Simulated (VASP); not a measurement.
Set up this calculation in VASP 6.6.1, as the native input.

* Task: single point
* Functional: PBEsol
* Potentials or basis: VASP PAW PBE potentials, release 64 (Sn_d, O)
* Cutoff: 520 eV
* k mesh: 10 × 10 × 4
* Occupations: gaussian, width 0.15 eV
* Spin: no spin polarisation
* Dipole correction: no
* Further INCAR settings: ALGO = Normal; EDIFF = 1e-06; NBANDS = 50

The structure of SnO lies in POSCAR:

```
SnO
1.0
    2.7375383203     -2.6433924309      0.0000000000
    2.7375383203      2.6433924309      0.0000000000
    0.0000000000      0.0000000000      9.4948200140
Sn O
4 4
Direct
    0.9991897041      0.0008102959      0.9998622097
    0.0008102959      0.9991897041      0.4998622097
    0.5008102959      0.4991897041      0.2571377902
    0.4991897041      0.5008102959      0.7571377902
    0.0007797023      0.4992202976      0.3785000000
    0.9992202976      0.5007797024      0.8785000000
    0.5007797024      0.9992202976      0.3785000000
    0.4992202976      0.0007797023      0.8785000000
```

This cell differs from its parent crystal: strain +0.0175 x Voigt [1, -1, 0, 0, 0, 0].

The input as run:

INCAR

```
SYSTEM = SnO
PREC = Accurate ; ENCUT = 520
EDIFF = 1E-6 ; ISMEAR = 0
SIGMA = 0.15 ; LREAL = .FALSE.
LASPH = .TRUE. ; NELM = 100
ALGO = Normal ; ISIF = 2
LWAVE = .FALSE. ; LCHARG = .FALSE.
GGA = PS ; NBANDS = 50
```

KPOINTS

```
Automatic mesh
0
G
  10 10 4
  0 0 0
```

Potentials or basis: VASP PAW PBE potentials, release 64 (Sn_d, O).

The run is started by

```bash
$ cat potpaw_PBE.64/Sn_d/POTCAR potpaw_PBE.64/O/POTCAR > POTCAR
$ mpirun -np 1 vasp_std > vasp.out
```

Results of the run:

```json
{"Pressure": "0.3 GPa", "Largest force": "0.091 eV/Å", "Band gap on the k mesh": "zero (bands 40 and 41 overlap by 0.14 eV)"}
```

Caveat: the cell differs from its parent crystal (strain +0.0175 x Voigt [1, -1, 0, 0, 0, 0]); the stress differs along the axes, from -3 to 3 GPa; semilocal functionals underestimate gaps, and a narrow one can read as zero; the PAW data sets were made with another functional, which shifts forces and pressure a little; spin-orbit coupling is left out, which moves the levels of the heavy elements.

It took 6.7 min on 1 thread of Intel(R) Xeon(R) Platinum 8488C (Sapphire Rapids) (shared host), peak memory 0.53 GiB.
